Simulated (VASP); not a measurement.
A run of VASP 6.6.1:

Contents of INCAR:

```
  PREC = Accurate
  ENCUT = 520
  EDIFF = 1E-6
  ISMEAR = -1
  SIGMA = 0.01
  LREAL = False
  LASPH = True
  NELM = 120
  ALGO = Normal
  ISIF = 2
  LWAVE = False
  LCHARG = False
  GGA = PE
  NBANDS = 100
  NELECT = 170.0
  GGA_COMPAT = False
```

File KPOINTS:

```
Automatic mesh
0
Gamma
  2 2 2
  0.5 0.5 0.5
```

File POSCAR:

```
Hf7O16
1.0
   -0.8929106200      5.2124939800      5.2775973300
    4.2687115500      0.0000000000      5.2725637200
    5.1616221700      5.2124939800     -0.0050336100
Hf O
7 16
Direct
    0.4507802900      0.2715701800      0.0194330800
    0.9452835600      0.7642202700      0.5127540600
    0.0169011500      0.7777290000      0.9462815700
    0.5038240200      0.7029254300      0.5409938000
    0.0800134000      0.2298419900      0.4897438200
    0.5597649700      0.7398937500      0.9789980400
    0.9839870800      0.2268542700      0.0637839900
    0.1410461400      0.8349685700      0.6204383800
    0.6607825000      0.3541545400      0.0611682300
    0.1042429300      0.4218248700      0.1365989000
    0.6181341900      0.8679299600      0.6466959100
    0.3404555600      0.6702466100      0.9324906600
    0.9145124900      0.1315499500      0.3855601600
    0.3887305300      0.0663759700      0.3500748100
    0.9088105400      0.5850942300      0.8631858000
    0.3039236300      0.0345136200      0.0356447400
    0.8121749600      0.5109393600      0.5386331200
    0.0550221000      0.1210232700      0.8061407200
    0.5842458700      0.6454633300      0.2726245900
    0.1839117000      0.4866424200      0.4497391900
    0.7053640200      0.9862086700      0.9316825400
    0.4382297900      0.4075966500      0.7220578900
    0.9342393100      0.8880702400      0.1993149100
```

Potentials or basis: VASP PAW PBE potentials, release 64 (Hf_pv, O).

Command:

```sh
$ cat potpaw_PBE.64/Hf_pv/POTCAR potpaw_PBE.64/O/POTCAR > POTCAR
$ mpirun -np 1 vasp_std > vasp.out
```

Hardware: 1 thread of Oxide Virtual Turin-like Processor, with other jobs on the host.

How long does it take, and how much memory?

Run time: 9.7 min on 1 thread of Oxide Virtual Turin-like Processor (shared host), peak memory 0.44 GiB. Counts: scf iterations 16, k points 8.
